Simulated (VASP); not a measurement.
# Ni (Cmcm) in VASP: relaxation of cell and atoms with PBE

Aim: the relaxation of cell and atoms of Ni with PBE.

Everything below comes from runs of VASP 6.6.1. Logs are shortened: lines on timing, memory, paths and dates and some standing lists are left out, and cuts for length are marked.

### Step 1. The cell of the first run

The typed cell holds 2 atoms: a = 3.074 Å, b = 3.074 Å, c = 5.053 Å, α = 90.00°, β = 90.00°, γ = 120.00°.

This isn't the form of Ni at room conditions, which is fcc.

### Step 2. Relaxation of cell and atoms, PBE, collinear spin, ferromagnetic start

The input, INCAR:

```
SYSTEM = Ni
ALGO     = Normal         ! electronic algorithm
EDIFF    = 1E-6           ! SCF threshold, eV
EDIFFG   = -0.05          ! ionic threshold
ENCUT    = 600            ! plane-wave cutoff, eV
GGA      = PE             ! functional
IBRION   = 2              ! ionic algorithm
ISIF     = 3              ! what is computed and relaxed
ISMEAR   = 0              ! smearing method
ISPIN    = 2              ! spin polarisation
LASPH    = .TRUE.         ! aspherical terms in the spheres
LCHARG   = .FALSE.        ! write CHGCAR
LMAXMIX  = 4              ! l up to which the mixer works
LORBIT   = 11             ! projections on sites
LREAL    = .FALSE.        ! projectors in reciprocal space
LWAVE    = .FALSE.        ! write WAVECAR
MAGMOM   = 0.9 0.9        ! initial moments
NELM     = 150            ! most SCF steps
NSW      = 80             ! ionic steps
PREC     = Accurate       ! precision mode
SIGMA    = 0.1            ! smearing width, eV
```

The input, KPOINTS:

```
k-points
0
G
  9 9 4
  0 0 0
```

The input, POSCAR:

```
Ni
1.0
    1.5372138451     -2.6623876168      0.0000000000
    1.5372138451      2.6623876168      0.0000000000
    0.0000000000      0.0000000000      5.0526965033
Ni
2
Direct
    0.8334435400      0.1665564600      0.2500000000
    0.1665564600      0.8334435400      0.7500000000
```

Potentials or basis: VASP PAW PBE potentials, release 64 (Ni).

Command:

```bash
> cat potpaw_PBE.64/Ni/POTCAR > POTCAR
> mpirun -np 1 vasp_std > vasp.out
```

OUTCAR:

```text
SYSTEM = Ni
   EDIFF = 1E-6
   EDIFFG = -0.05
   ENCUT = 600
   GGA = PE
   IBRION = 2
   ISIF = 3
   ISMEAR = 0
   ISPIN = 2
   LASPH = .TRUE.
   LORBIT = 11
   LREAL = .FALSE.
   NELM = 150
   NSW = 80
   PREC = Accurate

 ion  position               nearest neighbor table
   1  0.833  0.167  0.250-
   2  0.167  0.833  0.750-

  LATTYP: Found a base centered orthorhombic cell.
 ALAT       =     3.0744276902
 B/A-ratio  =     1.7319565689
 C/A-ratio  =     1.6434592101

  Lattice vectors:

 A1 = (   1.5372138451,  -2.6623876168,   0.0000000000)
 A2 = (   1.5372138451,   2.6623876168,   0.0000000000)
 A3 = (   0.0000000000,   0.0000000000,   5.0526965033)

Analysis of symmetry for initial positions (statically):
=====================================================================
 Subroutine PRICEL returns:
 Original cell was already a primitive cell.

 Routine SETGRP: Setting up the symmetry group for a
 base centered orthorhombic supercell.

 Subroutine GETGRP returns: Found  8 space group operations
 (whereof  4 operations were pure point group operations)
 out of a pool of  8 trial point group operations.

The static configuration has the point symmetry C_2h.
 The point group associated with its full space group is D_2h.

Analysis of symmetry for dynamics (positions and initial velocities):
=====================================================================
 Subroutine PRICEL returns:
 Original cell was already a primitive cell.

 Routine SETGRP: Setting up the symmetry group for a
 base centered orthorhombic supercell.

 Subroutine GETGRP returns: Found  8 space group operations
 (whereof  4 operations were pure point group operations)
 out of a pool of  8 trial point group operations.

The dynamic configuration has the point symmetry C_2h.
 The point group associated with its full space group is D_2h.

Analysis of structural, dynamic, and magnetic symmetry:
=====================================================================
 Subroutine PRICEL returns:
 Original cell was already a primitive cell.

 Routine SETGRP: Setting up the symmetry group for a
 base centered orthorhombic supercell.

 Subroutine GETGRP returns: Found  8 space group operations
 (whereof  4 operations were pure point group operations)
 out of a pool of  8 trial point group operations.

The overall configuration has the point symmetry C_2h.
 The point group associated with its full space group is D_2h.

 Subroutine INISYM returns: Found  8 space group operations
 (whereof  4 operations are pure point group operations),
 and found     1 'primitive' translations

----------------------------------------------------------------------------------------

                                     Primitive cell

  volume of cell :      41.3579

  direct lattice vectors                    reciprocal lattice vectors
     1.537213845 -2.662387617  0.000000000     0.325263789 -0.187801354  0.000000000
     1.537213845  2.662387617  0.000000000     0.325263789  0.187801354  0.000000000
     0.000000000  0.000000000  5.052696503     0.000000000  0.000000000  0.197914124

  length of vectors
     3.074302234  3.074302234  5.052696503     0.375587382  0.375587382  0.197914124

  position of ions in fractional coordinates (direct lattice)
     0.833443540  0.166556460  0.250000000
     0.166556460  0.833443540  0.750000000

  ion indices of the primitive-cell ions
   primitive index   ion index
                 1           1
                 2           2

----------------------------------------------------------------------------------------

 KPOINTS: k-points

Automatic generation of k-mesh.
 Grid dimensions read from file:
 generate k-points for:    9    9    4

 Generating k-lattice:

  Cartesian coordinates                     Fractional coordinates (reciprocal lattice)
     0.036140421 -0.020866817  0.000000000     0.111111111  0.000000000  0.000000000
     0.036140421  0.020866817  0.000000000     0.000000000  0.111111111  0.000000000
     0.000000000  0.000000000  0.049478531     0.000000000  0.000000000  0.250000000

  Length of vectors
     0.041731931  0.041731931  0.049478531

  Shift w.r.t. Gamma in fractional coordinates (k-lattice)
     0.000000000  0.000000000  0.000000000

 Subroutine IBZKPT returns following result:
 ===========================================

 Found     75 irreducible k-points:

 Following reciprocal coordinates:
            Coordinates               Weight
  0.000000  0.000000  0.000000      1.000000
  0.111111  0.000000  0.000000      4.000000
  0.222222  0.000000  0.000000      4.000000
  0.333333  0.000000  0.000000      4.000000
  0.444444  0.000000  0.000000      4.000000
  0.111111  0.111111  0.000000      2.000000
[... 16 lines left out ...]
 -0.333333  0.333333  0.000000      2.000000
  0.444444  0.444444  0.000000      2.000000
 [... further k-points ...]
   k-points           NKPTS =     75   k-points in BZ     NKDIM =     75   number of bands    NBANDS=     15
   number of dos      NEDOS =    301   number of ions     NIONS =      2
   total plane-waves  NPLWV =  31360
   dimension x,y,z NGX =    28 NGY =   28 NGZ =   40
   dimension x,y,z NGXF=    56 NGYF=   56 NGZF=   80
   ions per type =               2
   NGX,Y,Z   is equivalent  to a cutoff of  15.14, 15.14, 13.16 a.u.
   NGXF,Y,Z  is equivalent  to a cutoff of  30.28, 30.28, 26.32 a.u.
 SYSTEM =  Ni
   PREC   = accura    normal or accurate (medium, high low for compatibility)
   ISTART =      0    job   : 0-new  1-cont  2-samecut
   ICHARG =      2    charge: 1-file 2-atom 10-const
   ISPIN  =      2    spin polarized calculation?
   LNONCOLLINEAR =      F non collinear calculations
   LSORBIT =      F    spin-orbit coupling
   LASPH  =      T    aspherical Exc in radial PAW
   ENCUT  =  600.0 eV  44.10 Ry    6.64 a.u.   6.14  6.14 10.09*2*pi/ulx,y,z
   NELM   =    150;   NELMIN=  2; NELMDL= -5     # of ELM steps
   EDIFF  = 0.1E-05   stopping-criterion for ELM
   LREAL  =      F    real-space projection
   EDIFFG = -.5E-01   stopping-criterion for IOM
   NSW    =     80    number of steps for IOM
   IBRION =      2    ionic relax: 0-MD 1-quasi-New 2-CG
   NFREE  =      1    steps in history (QN), initial steepest desc. (CG)
   ISIF   =      3    stress and relaxation
   ISYM   =      2    0-nonsym 1-usesym 2-fastsym
   POTIM  = 0.5000    time-step for ionic-motion
   TEBEG  =    0.0;   TEEND  =   0.0 temperature during run
   PSTRESS=    0.0 pullay stress
   NELECT =      20.0000    total number of electrons
   NUPDOWN=      -1.0000    fix difference up-down
   EMIN   =  10.00;   EMAX   =-10.00  energy-range for DOS
   EFERMI =   0.00;   METHOD = LEGACY
   ISMEAR =     0;   SIGMA  =   0.10  broadening in eV -4-tet -1-fermi 0-gaus
   EFERMI_NEDOS =   21; number of points for ismear=-14 and -15
   IALGO  =     38    algorithm
   IMIX   =      4    mixing-type and parameters
     AMIX     =   0.40;   BMIX     =  1.00
     AMIX_MAG =   1.60;   BMIX_MAG =  1.00
  volume/ion in A,a.u.               =      20.68       139.55
  Fermi-wavevector in a.u.,A,eV,Ry     =   1.284987  2.428272 22.465808  1.651190
  Thomas-Fermi vector in A             =   2.417148
   LORBIT       =     11    0 simple, 1 ext, 2 COOP (PROOUT), +10 PAW based schemes
   GGA     = PE    functional components
   LHFCALC =     F    Hartree Fock is set to
   AEXX    =    0.0000 exact exchange contribution
   IVDW    =     0    specifies the selected vdW correction
   LEPSILON=     F    determine dielectric tensor
   LRPA    =     F    only Hartree local field effects (RPA)
 conjugate gradient relaxation of ions
 spin polarized calculation
 Gauss-broadening in eV      SIGMA  =   0.10
  energy-cutoff  :      600.00
  volume of cell :       41.36
 maximum number of plane-waves:      1404
 NGX is ok and might be reduce to    28
   NGX = 13   NGY = 13   NGZ = 21

--------------------------------------- Ionic step        1  -------------------------------------------

 number of electron      20.0000004 magnetization       1.6096409

 Free energy of the ion-electron system (eV)
  ---------------------------------------------------
  ext. energy  EPLUGINS =         0.00000000
  ---------------------------------------------------
  free energy    TOTEN  =        -7.96195083 eV

  energy without entropy =       -7.91684186  energy(sigma->0) =       -7.93939635

 E-fermi :   2.8686     XC(G=0):  -9.8814

 val. band max:        2.8646816623   @ k =   0.2222   0.1111   0.5000
 cond. band min:       2.8720168293   @ k =  -0.1111   0.1111   0.0000
 fundamental gap:      0.0073351670
 Fermi energy:         2.8685983950

 spin component 1

 k-point     1 :       0.0000    0.0000    0.0000
  band No.  band energies     occupation
      1      -2.5944      1.00000
      2       0.3110      1.00000
      3       1.3175      1.00000
      4       1.3974      1.00000
      5       1.3974      1.00000
      6       1.4854      1.00000
      7       1.4858      1.00000
      8       1.6885      1.00000
      9       1.6900      1.00000
     10       2.0343      1.00000
     11       2.0345      1.00000
     12       3.5202      0.00000
     13       5.0868      0.00000
     14      18.1553      0.00000
     15      18.1578      0.00000
[... 1088 lines left out ...]
 POSITION                                       TOTAL-FORCE (eV/Angst)
 -----------------------------------------------------------------------------------
      1.24163     -1.43412      1.02299         0.000000      0.001662      0.000000
      1.24163      1.43412      3.06897         0.000000     -0.001662     -0.000000
 -----------------------------------------------------------------------------------
    total drift:                                0.000000     -0.000000      0.000000

  FREE ENERGIE OF THE ION-ELECTRON SYSTEM (eV)
  ---------------------------------------------------
  free  energy   TOTEN  =       -10.8986165584 eV

  energy  without entropy=      -10.8775133249  energy(sigma->0) =      -10.88806494

--------------------------------------- Ionic step        8  -------------------------------------------

 number of electron      20.0000005 magnetization       1.2191521

 Free energy of the ion-electron system (eV)
  ---------------------------------------------------
  ext. energy  EPLUGINS =         0.00000000
  ---------------------------------------------------
  free energy    TOTEN  =       -10.89862274 eV

  energy without entropy =      -10.87751835  energy(sigma->0) =      -10.88807054

 E-fermi :   9.3507     XC(G=0): -13.2311

 val. band max:        9.3350700685   @ k =   0.0000   0.0000   0.0000
 cond. band min:       9.3518470572   @ k =  -0.4444   0.3333   0.0000
 fundamental gap:      0.0167769887
 Fermi energy:         9.3507447168

 spin component 1

 k-point     1 :       0.0000    0.0000    0.0000
  band No.  band energies     occupation
      1       0.3359      1.00000
      2       4.5273      1.00000
      3       6.9100      1.00000
      4       7.0232      1.00000
      5       7.0236      1.00000
      6       7.2826      1.00000
      7       7.2834      1.00000
      8       7.6956      1.00000
      9       7.6983      1.00000
     10       8.6134      1.00000
     11       8.6149      1.00000
     12       8.9411      1.00000
     13      14.8507      0.00000
     14      31.9851      0.00000
     15      33.8363      0.00000
[... 872 lines left out ...]
 POSITION                                       TOTAL-FORCE (eV/Angst)
 -----------------------------------------------------------------------------------
      1.24152     -1.43399      1.02280         0.000000      0.001685     -0.000000
      1.24152      1.43399      3.06841         0.000000     -0.001685      0.000000
 -----------------------------------------------------------------------------------
    total drift:                                0.000000      0.000000      0.000000

  FREE ENERGIE OF THE ION-ELECTRON SYSTEM (eV)
  ---------------------------------------------------
  free  energy   TOTEN  =       -10.8986227427 eV

  energy  without entropy=      -10.8775183461  energy(sigma->0) =      -10.88807054

 reached required accuracy - stopping structural energy minimisation

 total charge

# of ion       s       p       d       tot
------------------------------------------
    1        0.495   0.493   8.316   9.304
    2        0.495   0.493   8.316   9.304
--------------------------------------------------
tot          0.989   0.986  16.632  18.608

 magnetization (x)

# of ion       s       p       d       tot
------------------------------------------
    1       -0.004  -0.024   0.650   0.621
    2       -0.004  -0.024   0.650   0.621
--------------------------------------------------
tot         -0.008  -0.048   1.299   1.243
```

Run time: 11 min. Hardware: 1 thread of Oxide Virtual Turin-like, shared host; peak memory 0.23 GiB.

Results:

| Item | Value |
| --- | --- |
| Free energy | -10.8986 eV |
| Relaxed volume | 10.92 Å³/atom |
| Relaxed cell | a = 2.483 Å, b = 2.483 Å, c = 4.091 Å, α = 90.00°, β = 90.00°, γ = 120.00° |
| Space group after relaxing (to 0.1 Å) | P6_3/mmc (No. 194) |
| Energy gained by relaxing | 1468.3 meV/atom |
| Ionic steps | 8 |
| Pressure after relaxing | -0.3 GPa |
| Net moment | 1.22 μB per cell |
| Site moments | Ni +0.62 μB |
| Valence electrons inside the program's atomic spheres | Ni 9.30 |

Stress tensor (GPa, compression positive):
```
-0.72  0.00  0.00
 0.00 -0.70  0.00
 0.00  0.00  0.53
```

Step by step:
```
step  energy change (eV)  largest force (eV/Å)  pressure (GPa)  volume (Å³)
   1              0.0000                0.0001          -25.23        41.36
   2             -2.7476                0.0014          -17.86        24.77
   3             -2.9361                0.0021           -0.20        21.84
   4             -2.9338                0.0022            2.80        21.53
   5             -2.9340                0.0012           -2.89        22.15
   6             -2.9367                0.0017           -0.05        21.84
   7             -2.9367                0.0017           -0.35        21.85
   8             -2.9367                0.0017           -0.30        21.84
```

Final structure:
```yaml
crystal:
  lattice:
    - [1.24152, -2.15034, 0.00000]
    - [1.24152, 2.15034, 0.00000]
    - [0.00000, 0.00000, 4.09122]
  atoms:
    - { symbol: Ni, position: [0.83343, 0.16657, 0.25000] }
    - { symbol: Ni, position: [0.16657, 0.83343, 0.75000] }
```

Levels at points of the mesh, in eV from the Fermi level:
Spin up:
```csv
k point,band 7,band 8,band 9,band 10,band 11,band 12,band 13,band 14
"(0.00, 0.00, 0.00)",-2.07,-1.66,-1.65,-0.74,-0.74,-0.41,5.50,22.63
"(0.00, 0.00, 0.50)",-2.37,-2.37,-1.02,-1.02,-1.02,-1.02,14.13,14.13
```
Spin down:
| k point | band 8 | band 9 | band 10 | band 11 | band 12 | band 13 |
| --- | --- | --- | --- | --- | --- | --- |
| (0.00, 0.00, 0.00) | -0.98 | -0.97 | -0.45 | -0.02 | -0.02 | 5.89 |
| (0.00, 0.00, 0.50) | -1.73 | -0.31 | -0.31 | -0.31 | -0.31 | 14.26 |

Caveat: the volume moved by over 15 % at a fixed basis, so the end points are rough.
